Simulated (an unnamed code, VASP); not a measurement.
**Zr4Al: VASP beside the unnamed code**

```
Zr Al
1.0
     5.10112    0.00000    0.00000
     0.00000    5.10112    0.00000
     0.00000    0.00000    5.10112
Zr Al
4 1
Direct
  0.00000 0.50000 0.50000
  0.50000 0.00000 0.50000
  0.50000 0.50000 0.00000
  0.50000 0.50000 0.50000
  0.00000 0.00000 0.00000
```

Alike in both runs: functional PBE; k mesh 4 × 4 × 4; occupations gaussian, width 0.1 eV; no spin polarisation.

The unnamed code relaxed the structure, and its values are those at the end. VASP's run is a single point on that final structure, the one shown.

|  | VASP | unnamed code |
| --- | --- | --- |
| version | VASP 6.6.1 | unnamed code |
| potentials or method | VASP PAW PBE potentials, release 64 (Zr_sv, Al) | scalar-relativistic, plane waves, PAW |
| plane-wave cutoff (eV) | 500 | 420 |
| valence electrons in the cell | 51 | 51 |

|  | VASP | unnamed code | unnamed code less VASP |
| --- | --- | --- | --- |
| gap on the k mesh at the Fermi level (eV) | none | none | - |
| pressure (GPa) | 0.3 | 0.2 | -0.11 |

A gap of «none» marks a metal or a gap that the smearing closes.

Cost of the runs:

|  | VASP | unnamed code |
| --- | --- | --- |
| wall time | not given | 12 s |
| run on | 1 core | 1 thread |
| processor | Intel Xeon Platinum 8259CL (Skylake/Cascade Lake) | Arm Neoverse V1 |
| launch command | `mpirun -np 1 vasp_std > vasp.out` | `dft run input.yaml --threads 1 --pin off --max-ram 2048MiB --backend cpu --events-out ev --progress --plain --runs-dir out` |

Each run was timed once on a host shared with other jobs, which can slow it. The unnamed code's time covers its whole relaxation, of 5 steps. The unnamed code was a development build. These times show the scale of the cost.
